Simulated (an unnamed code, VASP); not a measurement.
Two plane-wave programs on BN

File INCAR:

```
SYSTEM = BN
PREC     = Accurate       ! precision mode
ENCUT    = 520            ! plane-wave cutoff, eV
EDIFF    = 1E-6           ! SCF threshold, eV
ISMEAR   = 0              ! smearing method
SIGMA    = 0.05           ! smearing width, eV
LREAL    = .False.        ! projectors in reciprocal space
LASPH    = .True.         ! aspherical terms in the spheres
NELM     = 80             ! most SCF steps
ALGO     = Normal         ! electronic algorithm
ISIF     = 2              ! what is computed and relaxed
LWAVE    = .False.        ! write WAVECAR
LCHARG   = .False.        ! write CHGCAR
NBANDS   = 16             ! bands
```

KPOINTS

```
Automatic mesh
0
Gamma
  12 12 4
  0 0 0
```

The input POSCAR:

```
BN
1.0
    2.6088164789      0.0000000000      0.0000000000
   -1.3044082394      2.2593013445      0.0000000000
    0.0000000000      0.0000000000      6.3344672923
B N
2 2
Direct
    0.3333333333      0.6666666667      0.2500000000
    0.6666666667      0.3333333333      0.7500000000
    0.3333333333      0.6666666667      0.7500000000
    0.6666666667      0.3333333333      0.2500000000
```

Input for the unnamed code:

```yaml
crystal:
  lattice:
    - [2.6088164789, 0.0, 0.0]
    - [-1.3044082394, 2.2593013445, 0.0]
    - [0.0, 0.0, 6.3344672923]
  atoms:
    - { symbol: B, position: [0.3333333333, 0.6666666667, 0.25] }
    - { symbol: B, position: [0.6666666667, 0.3333333333, 0.75] }
    - { symbol: "N", position: [0.3333333333, 0.6666666667, 0.75] }
    - { symbol: "N", position: [0.6666666667, 0.3333333333, 0.25] }
basis:
  ecutwfc: 520.0
kpoints:
  mp_grid: { grid: [12, 12, 4] }
hamiltonian:
  xc: lda
  pseudopotentials: { kind: paw, paw: { folder: soft_1 } }
scf:
  occupations: { method: gaussian, width: 0.05 }
output:
  forces: true
  stress: true
  eigenvalues: true
```

Alike in both runs: task single point; functional LDA; k mesh 12 × 12 × 4; occupations gaussian, width 0.05 eV; no spin polarisation.

|  | VASP | unnamed code |
| --- | --- | --- |
| version | VASP 6.6.1 | unnamed code |
| potentials or method | VASP PAW LDA potentials, release 64 (B, N), cutoff 520 eV | scalar-relativistic, plane waves, PAW |
| valence electrons in the cell | 16 | 16 |

```csv
,VASP,unnamed code,unnamed code less VASP
gap on the k mesh at the Fermi level (eV),3.77,3.78,+0.009
least direct gap on the mesh (eV),4.04,4.05,+0.009
```

LDA's correlation is that of Perdew and Zunger in VASP and of Perdew and Wang (1992) in the unnamed code.

Run times:

- unnamed code: 1.2 s of wall time on 1 thread of an Intel Xeon 6975P-C (Granite Rapids), started by `dft run input.yaml --threads 1 --pin off --max-ram 2048MiB --backend cpu --events-out ev --progress --plain --runs-dir out`.

Each time is that of a single run on a host shared with other jobs, which can slow it. A time includes anything else that the run computed. The unnamed code was a development build.
